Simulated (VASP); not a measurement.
## Al: single point with PBE+D3(BJ)

The system is Al.

```
CELL_PARAMETERS angstrom
3.01140 0.00000 0.00000
-1.50570 2.60795 0.00000
0.00000 0.00000 10.43870
ATOMIC_POSITIONS crystal
Al 0.00000 0.00000 0.00000
Al 0.33333 0.66667 0.25000
Al 0.00000 0.00000 0.50000
Al 0.66667 0.33333 0.75000
```

This isn't the form of Al at room conditions, which is fcc.

```json
{
 "Program": "VASP 6.6.1",
 "Task": "single point",
 "Functional": "PBE",
 "Dispersion": "D3(BJ)",
 "Potentials or basis": "VASP PAW PBE potentials, release 64 (Al)",
 "Cutoff": "520 eV",
 "k mesh": "18 × 18 × 4",
 "Occupations": "gaussian, width 0.15 eV",
 "Spin": "no spin polarisation",
 "Dipole correction": "no",
 "Further INCAR settings": "ALGO = Fast; EDIFF = 1e-06; NBANDS = 14"
}
```

```
Pressure                   : -11.8 GPa
Band gap on the k mesh     : zero (bands 6 and 7 overlap by 4.10 eV)
Dispersion energy per atom : -0.269 eV
```

Stress tensor (GPa, compression positive):
```
-11.59   0.00   0.00
  0.00 -11.59   0.00
  0.00   0.00 -12.34
```

Levels at points of the mesh, in eV from the Fermi level:
```
           k point  band 3  band 4  band 5  band 6  band 7  band 8  band 9  band 10
(0.00, 0.00, 0.00)   -8.36   -4.74   -3.96    2.10    2.11    9.82    9.82    10.14
(0.50, 0.00, 0.00)   -3.20   -3.08   -3.03   -2.84    0.44    0.63    0.94     1.46
(0.00, 0.00, 0.50)   -6.70   -6.70   -1.39   -1.39    6.10    6.10   10.04    10.04
(0.50, 0.00, 0.50)   -3.90   -3.90   -1.63   -1.63   -1.20   -1.20    3.42     3.42
```

Wall time 2.3 min on 1 thread of Intel(R) Xeon(R) Platinum 8259CL CPU @ 2.50GHz (Skylake/Cascade Lake), with other jobs on the host, peak memory 0.26 GiB.

Caveat: the cell stands under tension.
